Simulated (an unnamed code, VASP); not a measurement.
# FeSi: VASP beside the unnamed code

```xyz
8
Lattice="4.4383 0.0000 0.0000 0.0000 4.4383 0.0000 0.0000 0.0000 4.4383" Properties=species:S:1:pos:R:3 pbc="T T T"
Fe    0.6051    0.6051    0.6051
Fe    1.6141    3.8332    2.8243
Fe    2.8243    1.6141    3.8332
Fe    3.8332    2.8243    1.6141
Si    3.7322    3.7322    3.7322
Si    2.9253    0.7061    1.5130
Si    1.5130    2.9253    0.7061
Si    0.7061    1.5130    2.9253
```

Alike in both runs: functional PBE; k mesh 8 × 8 × 8; no spin polarisation; Hubbard terms Fe d U = 2.0 eV.

The unnamed code relaxed the structure, and its values are those at the end. VASP's run is a single point on that final structure, the one shown.

|  | VASP | unnamed code |
| --- | --- | --- |
| version | VASP 6.6.1 | unnamed code |
| potentials or method | VASP PAW PBE potentials, release 64 (Fe_sv, Si) | scalar-relativistic, plane waves, PAW |
| plane-wave cutoff (eV) | 690 | 420 |
| occupations | gaussian, width 0.01 eV | fixed |
| valence electrons in the cell | 80 | 80 |

|  | VASP | unnamed code | unnamed code less VASP |
| --- | --- | --- | --- |
| gap on the k mesh at the Fermi level (eV) | 0.38 | 0.37 | -0.014 |
| least direct gap on the mesh (eV) | 0.39 | 0.39 | +0.001 |
| pressure (GPa) | 0.0 | 0.0 | -0.04 |

The programs project onto different local orbitals, so the same U acts differently, and such runs can settle in different states.

How long it took:

|  | VASP | unnamed code |
| --- | --- | --- |
| wall time | not given | 52 s |
| run on | 1 core | 4 threads |
| processor | Intel Xeon 6975P-C (Granite Rapids) | Intel Xeon Platinum 8259CL (Skylake/Cascade Lake) |
| launch command | `mpirun -np 1 vasp_std > vasp.out` | `dft run input.yaml --threads 4 --pin off --max-ram 8192MiB --backend cpu --events-out ev --progress --plain --runs-dir out` |

Each run was timed once on a shared host, so it is rough. The unnamed code's time covers its whole relaxation, of 6 steps. The unnamed code was a development build. These times show the scale of the cost.
